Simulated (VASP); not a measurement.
# CaS (Fm-3m) in VASP: a series of runs, part 2 of 2

VASP 6.6.1.

## Step 3: Single point, PBEsol

File INCAR:

```
PREC = Accurate
ENCUT = 500
EDIFF = 1E-6
ISMEAR = -1
SIGMA = 0.03
LREAL = False
LASPH = True
NELM = 120
ALGO = Normal
ISIF = 2
LWAVE = False
LCHARG = False
GGA = PS
NBANDS = 15
GGA_COMPAT = False
```

File KPOINTS:

```
regular mesh
0
Gamma
  7 7 7
```

File POSCAR:

```
CaS
1.0
    0.0000000000      2.8430000000      2.8430000000
    2.8430000000      0.0000000000      2.8430000000
    2.8430000000      2.8430000000      0.0000000000
Ca S
1 1
Direct
    0.0000000000      0.0000000000      0.0000000000
    0.5000000000      0.5000000000      0.5000000000
```

Potentials or basis: VASP PAW PBE potentials, release 64 (Ca_sv, S).

Started as:

```console
cat potpaw_PBE.64/Ca_sv/POTCAR potpaw_PBE.64/S/POTCAR > POTCAR
mpirun -np 1 vasp_std > vasp.out
```

OUTCAR:

```text
PREC = Accurate
   ENCUT = 500
   EDIFF = 1E-6
   ISMEAR = -1
   LREAL = False
   LASPH = True
   NELM = 120
   ISIF = 2
   GGA = PS

 ion  position               nearest neighbor table
   1  0.000  0.000  0.000-   2 2.84   2 2.84   2 2.84   2 2.84   2 2.84   2 2.84
   2  0.500  0.500  0.500-   1 2.84   1 2.84   1 2.84   1 2.84   1 2.84   1 2.84

  LATTYP: Found a face centered cubic cell.
 ALAT       =     5.6860000000

  Lattice vectors:

 A1 = (   0.0000000000,   2.8430000000,   2.8430000000)
 A2 = (   2.8430000000,   0.0000000000,   2.8430000000)
 A3 = (   2.8430000000,   2.8430000000,   0.0000000000)

Analysis of symmetry for initial positions (statically):
=====================================================================
 Subroutine PRICEL returns:
 Original cell was already a primitive cell.

 Routine SETGRP: Setting up the symmetry group for a
 face centered cubic supercell.

 Subroutine GETGRP returns: Found 48 space group operations
 (whereof 48 operations were pure point group operations)
 out of a pool of 48 trial point group operations.

The static configuration has the point symmetry O_h .

Analysis of symmetry for dynamics (positions and initial velocities):
=====================================================================
 Subroutine PRICEL returns:
 Original cell was already a primitive cell.

 Routine SETGRP: Setting up the symmetry group for a
 face centered cubic supercell.

 Subroutine GETGRP returns: Found 48 space group operations
 (whereof 48 operations were pure point group operations)
 out of a pool of 48 trial point group operations.

The dynamic configuration has the point symmetry O_h .

 Subroutine INISYM returns: Found 48 space group operations
 (whereof 48 operations are pure point group operations),
 and found     1 'primitive' translations

----------------------------------------------------------------------------------------

                                     Primitive cell

  volume of cell :      45.9579

  direct lattice vectors                    reciprocal lattice vectors
     0.000000000  2.843000000  2.843000000    -0.175870559  0.175870559  0.175870559
     2.843000000  0.000000000  2.843000000     0.175870559 -0.175870559  0.175870559
     2.843000000  2.843000000  0.000000000     0.175870559  0.175870559 -0.175870559

  length of vectors
     4.020609158  4.020609158  4.020609158     0.304616744  0.304616744  0.304616744

  position of ions in fractional coordinates (direct lattice)
     0.000000000  0.000000000  0.000000000
     0.500000000  0.500000000  0.500000000

  ion indices of the primitive-cell ions
   primitive index   ion index
                 1           1
                 2           2

----------------------------------------------------------------------------------------

 KPOINTS: regular mesh

Automatic generation of k-mesh.
 Grid dimensions read from file:
 generate k-points for:    7    7    7

 Generating k-lattice:

  Cartesian coordinates                     Fractional coordinates (reciprocal lattice)
    -0.025124366  0.025124366  0.025124366     0.142857143  0.000000000  0.000000000
     0.025124366 -0.025124366  0.025124366     0.000000000  0.142857143  0.000000000
     0.025124366  0.025124366 -0.025124366     0.000000000  0.000000000  0.142857143

  Length of vectors
     0.043516678  0.043516678  0.043516678

  Shift w.r.t. Gamma in fractional coordinates (k-lattice)
     0.000000000  0.000000000  0.000000000

 Subroutine IBZKPT returns following result:
 ===========================================

 Found     20 irreducible k-points:

 Following reciprocal coordinates:
            Coordinates               Weight
  0.000000  0.000000  0.000000      1.000000
  0.142857  0.000000  0.000000      8.000000
  0.285714  0.000000  0.000000      8.000000
  0.428571  0.000000  0.000000      8.000000
  0.142857  0.142857  0.000000      6.000000
  0.285714  0.142857  0.000000     24.000000
[... 12 lines left out ...]
 -0.428571  0.428571  0.142857     24.000000
 -0.285714  0.428571  0.142857     24.000000
   k-points           NKPTS =     20   k-points in BZ     NKDIM =     20   number of bands    NBANDS=     15
   number of dos      NEDOS =    301   number of ions     NIONS =      2
   total plane-waves  NPLWV =  27000
   dimension x,y,z NGX =    30 NGY =   30 NGZ =   30
   dimension x,y,z NGXF=    60 NGYF=   60 NGZF=   60
   ions per type =               1   1
   NGX,Y,Z   is equivalent  to a cutoff of  12.40, 12.40, 12.40 a.u.
   NGXF,Y,Z  is equivalent  to a cutoff of  24.81, 24.81, 24.81 a.u.
 SYSTEM =  unknown system
   PREC   = accura    normal or accurate (medium, high low for compatibility)
   ISTART =      0    job   : 0-new  1-cont  2-samecut
   ICHARG =      2    charge: 1-file 2-atom 10-const
   ISPIN  =      1    spin polarized calculation?
   LNONCOLLINEAR =      F non collinear calculations
   LSORBIT =      F    spin-orbit coupling
   LASPH  =      T    aspherical Exc in radial PAW
   ENCUT  =  500.0 eV  36.75 Ry    6.06 a.u.   7.33  7.33  7.33*2*pi/ulx,y,z
   NELM   =    120;   NELMIN=  2; NELMDL= -5     # of ELM steps
   EDIFF  = 0.1E-05   stopping-criterion for ELM
   LREAL  =      F    real-space projection
[... 7 lines left out ...]
   TEBEG  =    0.0;   TEEND  =   0.0 temperature during run
   PSTRESS=    0.0 pullay stress
   NELECT =      16.0000    total number of electrons
   NUPDOWN=      -1.0000    fix difference up-down
   EMIN   =  10.00;   EMAX   =-10.00  energy-range for DOS
   EFERMI =   0.00;   METHOD = LEGACY
   ISMEAR =    -1;   SIGMA  =   0.03  broadening in eV -4-tet -1-fermi 0-gaus
   EFERMI_NEDOS =   21; number of points for ismear=-14 and -15
   IALGO  =     38    algorithm
   IMIX   =      4    mixing-type and parameters
     AMIX     =   0.40;   BMIX     =  1.00
     AMIX_MAG =   1.60;   BMIX_MAG =  1.00
  volume/ion in A,a.u.               =      22.98       155.07
  Fermi-wavevector in a.u.,A,eV,Ry     =   1.151670  2.176340 18.045996  1.326343
  Thomas-Fermi vector in A             =   2.288326
   LORBIT       =      0    0 simple, 1 ext, 2 COOP (PROOUT), +10 PAW based schemes
   GGA     = PS    functional components
   LHFCALC =     F    Hartree Fock is set to
   AEXX    =    0.0000 exact exchange contribution
   IVDW    =     0    specifies the selected vdW correction
   LEPSILON=     F    determine dielectric tensor
   LRPA    =     F    only Hartree local field effects (RPA)
 non-spin polarized calculation
  energy-cutoff  :      500.00
  volume of cell :       45.96
 maximum number of plane-waves:      1211
 NGX is ok and might be reduce to    30

 number of electron      16.0000004 magnetization

 Free energy of the ion-electron system (eV)
  ---------------------------------------------------
  ext. energy  EPLUGINS =         0.00000000
  ---------------------------------------------------
  free energy    TOTEN  =       -10.91123270 eV

  energy without entropy =      -10.91123270  energy(sigma->0) =      -10.91123270

 E-fermi :   3.2886     XC(G=0):  -9.5265

 val. band max:        2.6824857757   @ k =   0.0000   0.0000   0.0000
 cond. band min:       4.9725205090   @ k =   0.4286   0.4286   0.0000
 fundamental gap:      2.2900347334
 Fermi energy:         3.2885606354

 k-point     1 :       0.0000    0.0000    0.0000
  band No.  band energies     occupation
      1     -36.2962      2.00000
      2     -17.3586      2.00000
      3     -17.3586      2.00000
      4     -17.3586      2.00000
      5      -8.6632      2.00000
      6       2.6825      2.00000
      7       2.6825      2.00000
      8       2.6825      2.00000
      9       6.6805      0.00000
     10       6.7684      0.00000
     11       6.7684      0.00000
     12       6.7684      0.00000
     13       7.4011      0.00000
     14       7.4011      0.00000
     15      13.3303      0.00000
[... 325 lines left out ...]
 k-point    20 :      -0.2857    0.4286    0.1429
  band No.  band energies     occupation
      1     -36.2804      2.00000
      2     -17.4560      2.00000
      3     -17.4548      2.00000
      4     -17.4061      2.00000
      5      -7.8940      2.00000
      6       0.6714      2.00000
      7       0.7525      2.00000
      8       1.3644      2.00000
      9       7.0033      0.00000
     10       7.9794      0.00000
     11       8.8304      0.00000
     12       9.2022      0.00000
     13       9.3869      0.00000
     14      11.3732      0.00000
     15      12.5760      0.00000

------------------------ aborting loop because EDIFF is reached ----------------------------------------

  FORCE on cell =-STRESS in cart. coord.  units (eV):
  Direction    XX          YY          ZZ          XY          YZ          ZX
  --------------------------------------------------------------------------------------
  -------------------------------------------------------------------------------------
  Total       -0.4178497     -0.4178497     -0.4178497      0.0000000      0.0000000     -0.0000000
  in kB      -14.5669994    -14.5669994    -14.5669994      0.0000000      0.0000000     -0.0000000
  external PRESSURE =     -14.5669994 kB  Pullay stress =       0.0000000 kB

 VOLUME and BASIS-vectors are now :
 -----------------------------------------------------------------------------
  energy-cutoff  :      500.00
  volume of cell :       45.96
      direct lattice vectors                 reciprocal lattice vectors
     0.000000000  2.843000000  2.843000000    -0.175870559  0.175870559  0.175870559
     2.843000000  0.000000000  2.843000000     0.175870559 -0.175870559  0.175870559
     2.843000000  2.843000000  0.000000000     0.175870559  0.175870559 -0.175870559

 POSITION                                       TOTAL-FORCE (eV/Angst)
 -----------------------------------------------------------------------------------
      0.00000      0.00000      0.00000         0.000000      0.000000      0.000000
      2.84300      2.84300      2.84300        -0.000000     -0.000000     -0.000000
 -----------------------------------------------------------------------------------
    total drift:                               -0.000000      0.000000      0.000000

  FREE ENERGIE OF THE ION-ELECTRON SYSTEM (eV)
  ---------------------------------------------------
  free  energy   TOTEN  =       -10.9112326954 eV

  energy  without entropy=      -10.9112326954  energy(sigma->0) =      -10.91123270
```

stdout:

```text
POSCAR found type information on POSCAR CaS
 POSCAR found :  2 types and       2 ions
 scaLAPACK will be used
 -----------------------------------------------------------------------------
|                                                                             |
|                                                                             |
|     You enforced a specific xc type in the INCAR file but a different       |
|     I HOPE YOU KNOW WHAT YOU ARE DOING!                                     |
|                                                                             |
 -----------------------------------------------------------------------------

 LDA part: xc-table for (Slater+PW92), standard interpolation
 POSCAR, INCAR and KPOINTS ok, starting setup
 FFT: planning ... GRIDC
 FFT: planning ... GRID_SOFT
 FFT: planning ... GRID
 WAVECAR not read
 entering main loop
```

It took 10 s on 1 thread of AMD EPYC 7R13 (Zen 3), shared host; peak memory 0.14 GiB.

What came out:

| Item | Value |
| --- | --- |
| Free energy | -10.9112 eV |
| Pressure | -1.5 GPa |
| Band gap on the k mesh | 2.29 eV (least direct gap 3.09 eV) |

Levels at points of the mesh, in eV from the valence-band top:
| k point | band 6 | band 7 | band 8 | band 9 | band 10 | band 11 |
| --- | --- | --- | --- | --- | --- | --- |
| (0.00, 0.00, 0.00) | 0.00 | 0.00 | 0.00 | 4.00 | 4.09 | 4.09 |

Caveat: the PAW data sets were made with another functional, which shifts forces and pressure a little; an odd mesh through Γ misses points on the zone boundary, where band edges can lie.
